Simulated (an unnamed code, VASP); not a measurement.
## One calculation of TiCo, two programs

```
Ti Co
1.0
     0.00000   -2.98559    0.00000
     0.00000    0.00000   -2.98559
     8.95676    0.00000    0.00000
Ti Co
3 3
Direct
  0.00000 0.00000 0.33333
  0.00000 0.00000 0.66667
  0.00000 0.00000 0.00000
  0.50000 0.50000 0.16667
  0.50000 0.50000 0.50000
  0.50000 0.50000 0.83333
```

Alike in both runs: task single point; functional PBE; k mesh 20 × 20 × 7; occupations gaussian, width 0.15 eV; collinear spin.

```csv
,VASP,unnamed code
version,VASP 6.6.1,unnamed code
potentials or method,"VASP PAW PBE potentials, release 64 (Ti_sv, Co)","scalar-relativistic, plane waves, PAW"
plane-wave cutoff (eV),520,420
valence electrons in the cell,63,87
```

VASP gave:

| Item | Value |
| --- | --- |
| gap on the k mesh at the Fermi level (eV) | none |
| pressure (GPa) | -0.6 |
| net moment per atom (μB) | 0.42 |
| size of the moment on the site where the two differ most (μB) | 0.93 |

Q: Estimate the unnamed code's values.

A: gap on the k mesh at the Fermi level (eV): none; pressure (GPa): -0.1; net moment per atom (μB): 0.43; size of the moment on the site where the two differ most (μB): 0.97.

Site moments also hang on the region over which each program counts them. A gap of «none» marks a metal or a gap that the smearing closes. With one functional, cell and mesh, what is left measures potentials, basis and numerics. VASP's potentials hold 63 valence electrons a cell and the unnamed code's 87, so a difference there can come from the potentials and not from the codes.

Cost of the runs:

- unnamed code: 147 s of wall time on 2 threads of an Arm Neoverse V1, started by `dft run input.yaml --threads 2 --pin off --max-ram 5120MiB --backend cpu --events-out ev --progress --plain --runs-dir out`.

Each time is that of a single run on a shared host, so it is rough. A time includes anything else that the run computed. The unnamed code was a development build.
